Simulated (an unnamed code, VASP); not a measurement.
# MgS in VASP and in the unnamed code

```xyz
2
Lattice="0.0000 2.5648 2.5648 2.5648 0.0000 2.5648 2.5648 2.5648 0.0000" Properties=species:S:1:pos:R:3 pbc="T T T"
Mg    0.0000    0.0000    0.0000
S     2.5648    2.5648    2.5648
```

Alike in both runs: functional LDA; k mesh 8 × 8 × 8; occupations gaussian, width 0.02 eV; no spin polarisation.

The unnamed code relaxed the structure, and its values are those at the end. VASP's run is a single point on that final structure, the one shown.

|  | VASP | unnamed code |
| --- | --- | --- |
| version | VASP 6.6.1 | unnamed code |
| potentials or method | VASP PAW LDA potentials, release 64 (Mg, S), cutoff 600 eV | scalar-relativistic, plane waves, PAW |
| valence electrons in the cell | 8 | 16 |

The unnamed code gave:

```
gap on the k mesh at the Fermi level (eV) : 2.65
least direct gap on the mesh (eV)         : 3.82
pressure (GPa)                            : 0.0
```

Problem. Which values does VASP return?

Solution. gap on the k mesh at the Fermi level (eV): 2.65; least direct gap on the mesh (eV): 3.84; pressure (GPa): -0.6.

LDA's correlation is that of Perdew and Zunger in VASP and of Perdew and Wang (1992) in the unnamed code. VASP's potentials hold 8 valence electrons a cell and the unnamed code's 16, so a difference there can come from the potentials and not from the codes.

Cost of the runs:

- unnamed code: 1.2 s of wall time on 4 threads of an Intel Xeon Platinum 8488C (Sapphire Rapids), started by `dft run input.yaml --threads 4 --pin off --max-ram 10240MiB --backend cpu --events-out ev --progress --plain --runs-dir out`.

Each run was timed once on a host shared with other jobs, which can slow it. The unnamed code's time covers its whole relaxation, of 5 steps. The unnamed code was a development build. These times show the scale of the cost.
